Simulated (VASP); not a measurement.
Crystal: Al2BiSb.

```
Sb Bi Al
1.0
     2.23922    1.29282    7.23460
    -2.23922    1.29282    7.23460
     0.00000   -2.58563    7.23460
Sb Bi Al
1 1 2
Direct
  0.99955 0.99955 0.99955
  0.49995 0.49995 0.49995
  0.62712 0.62712 0.62712
  0.12339 0.12339 0.12339
```

This cell differs from its parent crystal: biaxial xy strain +1.0%.

Base run:

| Property | Result |
| --- | --- |
| Program | VASP 6.6.1 |
| Functional | PBE |
| Potentials or basis | VASP PAW PBE potentials, release 64 (Sb, Bi_d, Al) |
| Cutoff | 520 eV |
| k mesh | 8 × 8 × 8 |
| Occupations | fermi-dirac, width 0.02 eV |
| Spin | no spin polarisation |

Its results: band gap on the k mesh 0.29 eV; pressure 0.4 GPa; largest force 0.010 eV/Å.

Question: The run is repeated on the same cell with these changes: functional from PBE to r2SCAN; occupations from fermi-dirac, width 0.02 eV to gaussian, width 0.01 eV. What comes out?

Answer: Band gap on the k mesh 0.72 eV; pressure -1.0 GPa; largest force 0.026 eV/Å.

Caveats: spin-orbit coupling is left out, which moves the levels of the heavy elements; the PAW data sets were made with another functional, which shifts forces and pressure a little (at least some runs).

A k mesh can miss the band edges.

Wall times with 4 atoms in the input: PBE single point, 4.1 min; r2SCAN single point, 19 min. They ran on one MPI rank of Intel Xeon 6975P-C (Granite Rapids). Launch command: `mpirun -np 1 vasp_std > vasp.out`. This isn't a like-for-like benchmark. The hosts were shared with other jobs, which can slow a run.
